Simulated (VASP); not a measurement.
The system is CdSe.

```xyz
4
Lattice="4.3837 0.0000 0.0000 -2.1919 3.7964 0.0000 0.0000 0.0000 7.1462" Properties=species:S:1:pos:R:3 pbc="T T T"
Cd    0.0000    2.5309    0.0322
Cd    2.1919    1.2655    3.6053
Se    0.0000    2.5309    2.7190
Se    2.1919    1.2655    6.2921
```

Base run:

- Program: VASP 6.6.1
- Functional: PBEsol
- Potentials or basis: VASP PAW PBE potentials, release 64 (Cd, Se)
- Cutoff: 500 eV
- k mesh: 6 × 6 × 4
- Occupations: gaussian, width 0.02 eV
- Spin: no spin polarisation

Its results: band gap on the k mesh 0.42 eV; pressure -2.3 GPa.

Task: The run is repeated on the same cell with these changes: functional from PBEsol to r2SCAN; cutoff from 500 eV to 520 eV. What comes out?

Result: Band gap on the k mesh 1.02 eV; pressure -1.2 GPa.

Caveats: the PAW data sets were made with another functional, which shifts forces and pressure a little; semilocal functionals underestimate gaps, and a narrow one can read as zero (at least some runs).

Wall times with 4 atoms in the input: PBEsol single point, 48 s on one MPI rank of Intel Xeon 8481C; r2SCAN single point, 2 min on one MPI rank of Intel Xeon 6975P-C (Granite Rapids). This isn't a like-for-like benchmark. The hosts were shared with other jobs, which can slow a run.
